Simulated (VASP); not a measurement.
Runs of VASP 6.6.1 on Ag. The structure is that of space group Pm-3m (No. 221), or close to it. The cells are those of the table. This isn't the form of Ag at room conditions, which is fcc.

| task | level | potentials or basis | spin | k mesh | gap on the mesh (eV) | pressure (GPa) |
| --- | --- | --- | --- | --- | --- | --- |
| electric field gradients | LDA | VASP PAW LDA potentials, release 64 (Ag) | off | 12 × 12 × 12 | none | (b) |
| single point | PBE+D3(BJ) | VASP PAW PBE potentials, release 64 (Ag) | off | 12 × 12 × 12, shifted | none | -4.0 |
| single point | PBEsol | VASP PAW PBE potentials, release 64 (Ag) | off | 12 × 12 × 12 | none | (a) |
| single point | PBE | VASP PAW PBE potentials, release 64 (Ag) | non-collinear, zero start, SOC | 12 × 12 × 12 | - | -0.2 |
| single point | PBE | VASP PAW PBE potentials, release 64 (Ag) | off | 12 × 12 × 12 | none | -0.1 |

Alike in all rows: cell a = 2.751 Å, 1 atom; cutoff (eV) 520; smearing fermi-dirac 0.05 eV.

Q: Estimate the missing entries.

A: (a) -5.3; (b) -8.6.

Caveats: the cell stands under tension (at least some runs); three body term missing (at least some runs); the PAW data sets were made with another functional, which shifts forces and pressure a little (at least some runs).

A k mesh can miss the band edges, and rows without SOC leave out spin-orbit coupling on Ag.

A gap of «none» marks levels without a gap at the run's occupations.

Run times: 5 timed runs behind this needed 7.6 to 59 s of wall time each (median 11 s), on one MPI rank of Intel Xeon Platinum 8375C (Ice Lake). For example: PBE+D3(BJ) single point, 7.6 s; PBEsol single point, 11 s; PBE single point, 12 s; PBE single point with spin-orbit coupling, 59 s. Launch command of the longest: `mpirun -np 1 vasp_ncl > vasp.out`. This isn't a like-for-like benchmark. The hosts were shared, so the times are rough.
